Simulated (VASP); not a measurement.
# AlN: relaxation of the atoms with PBEsol

The system is AlN.

```
Al N
1.0
     3.14492    0.00000    0.00000
    -1.57246    2.68846    0.00000
     0.00000    0.00000    4.97288
Al N
2 2
Cartesian
  0.0000 1.7903 -0.0025
  1.5725 0.8982 2.4839
  0.0000 1.7855 1.9022
  1.5725 0.9030 4.3886
```

This cell differs from its parent crystal: strained cell.

```
Program                : VASP 6.6.1
Task                   : relaxation of the atoms
Functional             : PBEsol
Potentials or basis    : VASP PAW PBE potentials, release 64 (Al, N)
Cutoff                 : 520 eV
k mesh                 : 8 × 8 × 4
Occupations            : gaussian, width 0.02 eV
Spin                   : no spin polarisation
Dipole correction      : no
Further INCAR settings : ALGO = Normal; EDIFF = 1e-07; IBRION = 2; EDIFFG = -0.002; NSW = 60
```

- Pressure after relaxing: -1.1 GPa
- Band gap on the k mesh: 4.04 eV

Stress tensor (GPa, compression positive):
```
-3.13  0.00  0.00
 0.00 -0.03  0.00
 0.00  0.00 -0.02
```

Final structure:
```
Al N
1.0
     3.14492    0.00000    0.00000
    -1.57246    2.68846    0.00000
     0.00000    0.00000    4.97288
Al N
2 2
Direct
  0.33295 0.66590 0.99949
  0.66705 0.33410 0.49949
  0.33206 0.66413 0.38251
  0.66794 0.33587 0.88251
```

Levels at points of the mesh, in eV from the valence-band top:
```
           k point  band 6  band 7  band 8  band 9  band 10  band 11
(0.00, 0.00, 0.00)   -0.31   -0.23    0.00    4.04     6.42    10.45
(0.50, 0.00, 0.00)   -2.12   -1.84   -0.70    5.65     5.70     8.03
(0.00, 0.50, 0.00)   -2.27   -1.79   -0.81    5.48     5.61     7.90
(0.00, 0.00, 0.50)   -0.66   -0.56   -0.56    6.27     6.27    10.14
(0.50, 0.00, 0.50)   -1.49   -1.38   -1.38    5.15     5.15     9.09
(0.00, 0.50, 0.50)   -1.62   -1.39   -1.39    5.12     5.12     9.01
```

Run time: 28 s on 1 thread of Oxide Virtual Turin-like Processor, on a shared host, peak memory 0.14 GiB.

Caveat: the cell differs from its parent crystal (strained cell); the PAW data sets were made with another functional, which shifts forces and pressure a little.
